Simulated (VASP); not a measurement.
Write the native input for VASP 6.6.1 that does the following.

```yaml
Task: electric field gradients
Functional: PBEsol
Potentials_or_basis: VASP PAW PBE potentials, release 64 (Nb_sv)
Cutoff: 400 eV
k_mesh: 13 × 13 × 13
Occupations: fermi-dirac, width 0.08 eV
Spin: no spin polarisation
Dipole_correction: no
Further_INCAR_settings: ALGO = Normal; EDIFF = 1e-08; NBANDS = 12
```

The structure of Nb lies in POSCAR:

```
Nb
1.0
    0.0000000000      2.1784500000      2.1150000000
    2.1784500000      0.0000000000      2.1150000000
    2.1784500000      2.1784500000      0.0000000000
Nb
1
Direct
    0.0000000000      0.0000000000      0.0000000000
```

This cell differs from its parent crystal: equal xx and yy strain of +3 %.

One way to write it, as run:

INCAR

```
SYSTEM = Nb
PREC = Accurate
ENCUT = 400
EDIFF = 1E-8
ISMEAR = -1
SIGMA = 0.08
LREAL = .False.
LASPH = .True.
NELM = 120
ALGO = Normal
ISIF = 2
LWAVE = .False.
LCHARG = .False.
GGA = PS
LEFG = .True.
NBANDS = 12
GGA_COMPAT = .False.
```

KPOINTS

```
regular mesh
0
Gamma
  13 13 13
  0 0 0
```

Potentials or basis: VASP PAW PBE potentials, release 64 (Nb_sv).

Launch:

```bash
$ cat potpaw_PBE.64/Nb_sv/POTCAR > POTCAR
$ mpirun -np 1 vasp_std > vasp.out
```

Results of the run:

```json
{
 "Pressure": "-15.5 GPa",
 "Band gap on the k mesh": "zero (an odd number of electrons rules out a gap without spin polarisation)",
 "Largest electric field gradient by atom": "Nb +14.9 V/Å²"
}
```

Caveat: the cell differs from its parent crystal (equal xx and yy strain of +3 %); the stress differs along the axes, from -20 to -13 GPa; without QUAD_EFG the Cq values of the log hold for a quadrupole moment of 1 mb, not for the nuclei; the PAW data sets were made with another functional, which shifts forces and pressure a little.

Wall time 18 s on 1 thread of Intel Xeon 8481C, on a shared host, peak memory 0.15 GiB.
